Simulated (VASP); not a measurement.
# CdSe (zincblende type) (F-43m) in VASP: notebook, part 2 of 2

VASP 6.6.1. The steps go on from the part before.

## (4) Single point, LDA (22.78 Å³/atom)

This run uses another cell than the first one, of 22.78 Å³/atom.

INCAR

```
SYSTEM = CdSe
ALGO = Normal
EDIFF = 1E-6
ENCUT = 500
GGA = CA
GGA_COMPAT = .FALSE.
ISIF = 2
ISMEAR = -1
LASPH = .TRUE.
LCHARG = .TRUE.
LELF = .TRUE.
LREAL = .FALSE.
LVHAR = .TRUE.
LWAVE = .FALSE.
NBANDS = 16
NELM = 120
PREC = Accurate
SIGMA = 0.05
```

KPOINTS

```
k-points
0
G
  12 12 12
  0 0 0
```

POSCAR

```
CdSe
1.0
    0.0000000000      2.8347503800      2.8347503800
    2.8347503800      0.0000000000      2.8347503800
    2.8347503800      2.8347503800      0.0000000000
Cd Se
1 1
Direct
    0.0000000000      0.0000000000      0.0000000000
    0.2500000000      0.2500000000      0.2500000000
```

Potentials or basis: VASP PAW LDA potentials, release 64 (Cd, Se).

The run is started by

```
> cat potpaw_LDA.64/Cd/POTCAR potpaw_LDA.64/Se/POTCAR > POTCAR
> mpirun -np 1 vasp_std > vasp.out
```

OUTCAR:

```text
SYSTEM = CdSe
   EDIFF = 1E-6
   ENCUT = 500
   GGA = CA
   ISIF = 2
   ISMEAR = -1
   LASPH = .TRUE.
   LREAL = .FALSE.
   NELM = 120
   PREC = Accurate

 ion  position               nearest neighbor table
   1  0.000  0.000  0.000-   2 2.45   2 2.45   2 2.45   2 2.45
   2  0.250  0.250  0.250-   1 2.45   1 2.45   1 2.45   1 2.45

  LATTYP: Found a face centered cubic cell.
 ALAT       =     5.6695007600

  Lattice vectors:

 A1 = (   0.0000000000,   2.8347503800,   2.8347503800)
 A2 = (   2.8347503800,   0.0000000000,   2.8347503800)
 A3 = (   2.8347503800,   2.8347503800,   0.0000000000)

Analysis of symmetry for initial positions (statically):
=====================================================================
 Subroutine PRICEL returns:
 Original cell was already a primitive cell.

 Routine SETGRP: Setting up the symmetry group for a
 face centered cubic supercell.

 Subroutine GETGRP returns: Found 24 space group operations
 (whereof 24 operations were pure point group operations)
 out of a pool of 48 trial point group operations.

The static configuration has the point symmetry T_d .

Analysis of symmetry for dynamics (positions and initial velocities):
=====================================================================
 Subroutine PRICEL returns:
 Original cell was already a primitive cell.

 Routine SETGRP: Setting up the symmetry group for a
 face centered cubic supercell.

 Subroutine GETGRP returns: Found 24 space group operations
 (whereof 24 operations were pure point group operations)
 out of a pool of 48 trial point group operations.

The dynamic configuration has the point symmetry T_d .

 Subroutine INISYM returns: Found 24 space group operations
 (whereof 24 operations are pure point group operations),
 and found     1 'primitive' translations

----------------------------------------------------------------------------------------

                                     Primitive cell

  volume of cell :      45.5590

  direct lattice vectors                    reciprocal lattice vectors
     0.000000000  2.834750380  2.834750380    -0.176382373  0.176382373  0.176382373
     2.834750380  0.000000000  2.834750380     0.176382373 -0.176382373  0.176382373
     2.834750380  2.834750380  0.000000000     0.176382373  0.176382373 -0.176382373

  length of vectors
     4.008942433  4.008942433  4.008942433     0.305503232  0.305503232  0.305503232

  position of ions in fractional coordinates (direct lattice)
     0.000000000  0.000000000  0.000000000
     0.250000000  0.250000000  0.250000000

  ion indices of the primitive-cell ions
   primitive index   ion index
                 1           1
                 2           2

----------------------------------------------------------------------------------------

 KPOINTS: k-points

Automatic generation of k-mesh.
 Grid dimensions read from file:
 generate k-points for:   12   12   12

 Generating k-lattice:

  Cartesian coordinates                     Fractional coordinates (reciprocal lattice)
    -0.014698531  0.014698531  0.014698531     0.083333333  0.000000000  0.000000000
     0.014698531 -0.014698531  0.014698531     0.000000000  0.083333333  0.000000000
     0.014698531  0.014698531 -0.014698531     0.000000000  0.000000000  0.083333333

  Length of vectors
     0.025458603  0.025458603  0.025458603

  Shift w.r.t. Gamma in fractional coordinates (k-lattice)
     0.000000000  0.000000000  0.000000000

 Subroutine IBZKPT returns following result:
 ===========================================

 Found     72 irreducible k-points:

 Following reciprocal coordinates:
            Coordinates               Weight
  0.000000  0.000000  0.000000      1.000000
  0.083333  0.000000  0.000000      8.000000
  0.166667  0.000000  0.000000      8.000000
  0.250000  0.000000  0.000000      8.000000
  0.333333  0.000000  0.000000      8.000000
  0.416667  0.000000  0.000000      8.000000
[... 16 lines left out ...]
  0.500000  0.166667  0.000000     24.000000
 -0.416667  0.166667  0.000000     24.000000
 [... further k-points ...]
   k-points           NKPTS =     72   k-points in BZ     NKDIM =     72   number of bands    NBANDS=     16
   number of dos      NEDOS =    301   number of ions     NIONS =      2
   total plane-waves  NPLWV =  27000
   dimension x,y,z NGX =    30 NGY =   30 NGZ =   30
   dimension x,y,z NGXF=    60 NGYF=   60 NGZF=   60
   ions per type =               1   1
   NGX,Y,Z   is equivalent  to a cutoff of  12.44, 12.44, 12.44 a.u.
   NGXF,Y,Z  is equivalent  to a cutoff of  24.88, 24.88, 24.88 a.u.
 SYSTEM =  CdSe
   PREC   = accura    normal or accurate (medium, high low for compatibility)
   ISTART =      0    job   : 0-new  1-cont  2-samecut
   ICHARG =      2    charge: 1-file 2-atom 10-const
   ISPIN  =      1    spin polarized calculation?
   LNONCOLLINEAR =      F non collinear calculations
   LSORBIT =      F    spin-orbit coupling
   LASPH  =      T    aspherical Exc in radial PAW
   ENCUT  =  500.0 eV  36.75 Ry    6.06 a.u.   7.31  7.31  7.31*2*pi/ulx,y,z
   NELM   =    120;   NELMIN=  2; NELMDL= -5     # of ELM steps
   EDIFF  = 0.1E-05   stopping-criterion for ELM
   LREAL  =      F    real-space projection
   EDIFFG = 0.1E-04   stopping-criterion for IOM
   NSW    =      0    number of steps for IOM
   IBRION =     -1    ionic relax: 0-MD 1-quasi-New 2-CG
   NFREE  =      0    steps in history (QN), initial steepest desc. (CG)
   ISIF   =      2    stress and relaxation
   ISYM   =      2    0-nonsym 1-usesym 2-fastsym
   POTIM  = 0.5000    time-step for ionic-motion
   TEBEG  =    0.0;   TEEND  =   0.0 temperature during run
   PSTRESS=    0.0 pullay stress
   NELECT =      18.0000    total number of electrons
   NUPDOWN=      -1.0000    fix difference up-down
   EMIN   =  10.00;   EMAX   =-10.00  energy-range for DOS
   EFERMI =   0.00;   METHOD = LEGACY
   ISMEAR =    -1;   SIGMA  =   0.05  broadening in eV -4-tet -1-fermi 0-gaus
   EFERMI_NEDOS =   21; number of points for ismear=-14 and -15
   IALGO  =     38    algorithm
   IMIX   =      4    mixing-type and parameters
     AMIX     =   0.40;   BMIX     =  1.00
     AMIX_MAG =   1.60;   BMIX_MAG =  1.00
  volume/ion in A,a.u.               =      22.78       153.72
  Fermi-wavevector in a.u.,A,eV,Ry     =   1.201271  2.270072 19.633901  1.443051
  Thomas-Fermi vector in A             =   2.337084
   LORBIT       =      0    0 simple, 1 ext, 2 COOP (PROOUT), +10 PAW based schemes
   GGA     = CA    functional components
   LHFCALC =     F    Hartree Fock is set to
   AEXX    =    0.0000 exact exchange contribution
   IVDW    =     0    specifies the selected vdW correction
   LEPSILON=     F    determine dielectric tensor
   LRPA    =     F    only Hartree local field effects (RPA)
 non-spin polarized calculation
  energy-cutoff  :      500.00
  volume of cell :       45.56
 maximum number of plane-waves:      1185
 NGX is ok and might be reduce to    30

 number of electron      17.9999995 magnetization

 Free energy of the ion-electron system (eV)
  ---------------------------------------------------
  ext. energy  EPLUGINS =         0.00000000
  ---------------------------------------------------
  free energy    TOTEN  =        -6.37643517 eV

  energy without entropy =       -6.37643400  energy(sigma->0) =       -6.37643458

 E-fermi :   3.2509     XC(G=0): -10.2565

 val. band max:        2.8116243762   @ k =   0.0000   0.0000   0.0000
 cond. band min:       3.5930833725   @ k =   0.0000   0.0000   0.0000
 fundamental gap:      0.7814589963
 Fermi energy:         3.2508797708

 k-point     1 :       0.0000    0.0000    0.0000
  band No.  band energies     occupation
      1     -11.2888      2.00000
      2      -6.1602      2.00000
      3      -6.1602      2.00000
      4      -6.1602      2.00000
      5      -5.5021      2.00000
      6      -5.5021      2.00000
[... 8 lines left out ...]
     15      14.3741      0.00000
     16      14.3741      0.00000
[... 419 lines left out ...]
 k-point    24 :      -0.4167    0.1667    0.0000
  band No.  band energies     occupation
      1     -10.6331      2.00000
      2      -5.9747      2.00000
      3      -5.9329      2.00000
      4      -5.5232      2.00000
      5      -5.4756      2.00000
      6      -4.9419      2.00000
[... 8 lines left out ...]
     15      14.4424      0.00000
     16      15.0190      0.00000

 [... further k-points ...]

------------------------ aborting loop because EDIFF is reached ----------------------------------------

  FORCE on cell =-STRESS in cart. coord.  units (eV):
  Direction    XX          YY          ZZ          XY          YZ          ZX
  --------------------------------------------------------------------------------------
  -------------------------------------------------------------------------------------
  Total        4.6020223      4.6020223      4.6020223      0.0000000      0.0000000     -0.0000000
  in kB      161.8396171    161.8396171    161.8396171      0.0000000      0.0000000     -0.0000000
  external PRESSURE =     161.8396171 kB  Pullay stress =       0.0000000 kB

 VOLUME and BASIS-vectors are now :
 -----------------------------------------------------------------------------
  energy-cutoff  :      500.00
  volume of cell :       45.56
      direct lattice vectors                 reciprocal lattice vectors
     0.000000000  2.834750380  2.834750380    -0.176382373  0.176382373  0.176382373
     2.834750380  0.000000000  2.834750380     0.176382373 -0.176382373  0.176382373
     2.834750380  2.834750380  0.000000000     0.176382373  0.176382373 -0.176382373

 POSITION                                       TOTAL-FORCE (eV/Angst)
 -----------------------------------------------------------------------------------
      0.00000      0.00000      0.00000         0.000000      0.000000      0.000000
      1.41738      1.41738      1.41738        -0.000000     -0.000000     -0.000000
 -----------------------------------------------------------------------------------
    total drift:                               -0.000000     -0.000000     -0.000000

  FREE ENERGIE OF THE ION-ELECTRON SYSTEM (eV)
  ---------------------------------------------------
  free  energy   TOTEN  =        -6.3764351652 eV

  energy  without entropy=       -6.3764340047  energy(sigma->0) =       -6.37643458
```

Run time: 38 s. Hardware: 1 thread of Intel Xeon 8481C, shared host; peak memory 0.18 GiB.

Results:

* Free energy: -6.3764 eV
* Pressure: 16.2 GPa
* Band gap on the k mesh: 0.78 eV

Caveat: the cell stands under pressure; semilocal functionals underestimate gaps, and a narrow one can read as zero.

## (5) Single point, LDA (27.12 Å³/atom)

This run uses another cell than the first one, of 27.12 Å³/atom.

INCAR

```
SYSTEM = CdSe
PREC = Accurate
ENCUT = 500
EDIFF = 1E-6
ISMEAR = -1
SIGMA = 0.05
LREAL = .FALSE.
LASPH = .TRUE.
NELM = 120
ALGO = Normal
ISIF = 2
LWAVE = .FALSE.
LCHARG = .FALSE.
NBANDS = 16
GGA_COMPAT = .FALSE.
```

KPOINTS

```
Automatic mesh
0
G
  12 12 12
  0 0 0
```

POSCAR

```
CdSe
1.0
    0.0000000000      3.0043813692      3.0043813692
    3.0043813692      0.0000000000      3.0043813692
    3.0043813692      3.0043813692      0.0000000000
Cd Se
1 1
Direct
    0.0000000000      0.0000000000      0.0000000000
    0.2500000000      0.2500000000      0.2500000000
```

The run is started by

```
> cat potpaw_LDA.64/Cd/POTCAR potpaw_LDA.64/Se/POTCAR > POTCAR
> mpirun -np 1 vasp_std > vasp.out
```

Run time: 27 s. Hardware: 1 thread of Intel Xeon 8481C, shared host; peak memory 0.19 GiB.

Results (log left out):

```yaml
Free_energy: -6.7626 eV
Pressure: 0.5 GPa
Band_gap_on_the_k_mesh: 0.44 eV
```

Levels at points of the mesh, in eV from the valence-band top:
```tsv
k point	band 6	band 7	band 8	band 9	band 10	band 11	band 12	band 13
(0.00, 0.00, 0.00)	-7.67	0.00	0.00	0.00	0.44	5.80	5.80	5.80
(0.50, 0.00, 0.00)	-7.34	-4.70	-0.82	-0.82	2.24	6.32	6.32	7.30
(0.50, 0.50, 0.00)	-7.28	-4.33	-2.02	-2.02	2.87	3.64	9.06	10.24
```

Caveat: semilocal functionals underestimate gaps, and a narrow one can read as zero.

## (6) Summary

| cell | k mesh | gap on the mesh (eV) | pressure (GPa) |
| --- | --- | --- | --- |
| a = 3.584 Å, angles 60.0°, 2 atoms | 18 × 18 × 18 | 1.22 | 101.5 |
| a = 3.256 Å, angles 60.0°, 2 atoms | 12 × 12 × 12 | 0.55 | 308.8 |
| a = 4.009 Å, angles 60.0°, 2 atoms | 12 × 12 × 12 | 0.78 | 16.2 |
| a = 4.249 Å, angles 60.0°, 2 atoms | 12 × 12 × 12 | 0.44 | 0.5 |

Alike in all rows: task single point; level LDA; potentials or basis VASP PAW LDA potentials, release 64 (Cd, Se); no spin polarisation; cutoff (eV) 500; smearing fermi-dirac 0.05 eV.

Caveats: the cell stands under pressure (at least some runs); semilocal functionals underestimate gaps, and a narrow one can read as zero (at least some runs).

Total energies depend on the potentials used, so only differences within one code and one set of settings carry meaning.
